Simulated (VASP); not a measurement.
A run of VASP 6.6.1 is set up as follows.

Contents of INCAR:

```
SYSTEM = AlAs
ALGO = Normal
EDIFF = 1E-6
ENCUT = 500
GGA = CA
GGA_COMPAT = .FALSE.
ISIF = 2
ISMEAR = -1
LASPH = .TRUE.
LCHARG = .FALSE.
LREAL = .FALSE.
LWAVE = .FALSE.
NBANDS = 11
NELM = 120
PREC = Accurate
SIGMA = 0.05
```

The input KPOINTS:

```
k-points
0
G
  8 8 8
  0 0 0
```

POSCAR

```
AlAs
1.0
    0.0000000000      2.8859121326      2.8859121326
    2.8859121326      0.0000000000      2.8859121326
    2.8859121326      2.8859121326      0.0000000000
As Al
1 1
Direct
    0.7500000000      0.7500000000      0.7500000000
    0.0000000000      0.0000000000      0.0000000000
```

Potentials or basis: VASP PAW LDA potentials, release 64 (As, Al).

The run is started by

```sh
$ cat potpaw_LDA.64/As/POTCAR potpaw_LDA.64/Al/POTCAR > POTCAR
$ mpirun -np 1 vasp_std > vasp.out
```

Problem. Estimate the pressure.

Solution. -4.6 GPa.

Problem. Estimate the band gap on the k mesh.

Solution. 1.43 eV, indirect (the least direct gap lies 3.1 meV higher).

A k mesh can miss the band edges. Expect the measured gap to be larger: semilocal functionals such as LDA lack the derivative discontinuity.

Run time: the LDA single point behind this (2 atoms in its input) took 27 s of wall time on one MPI rank of AMD EPYC 7R13. The host was shared with other jobs.
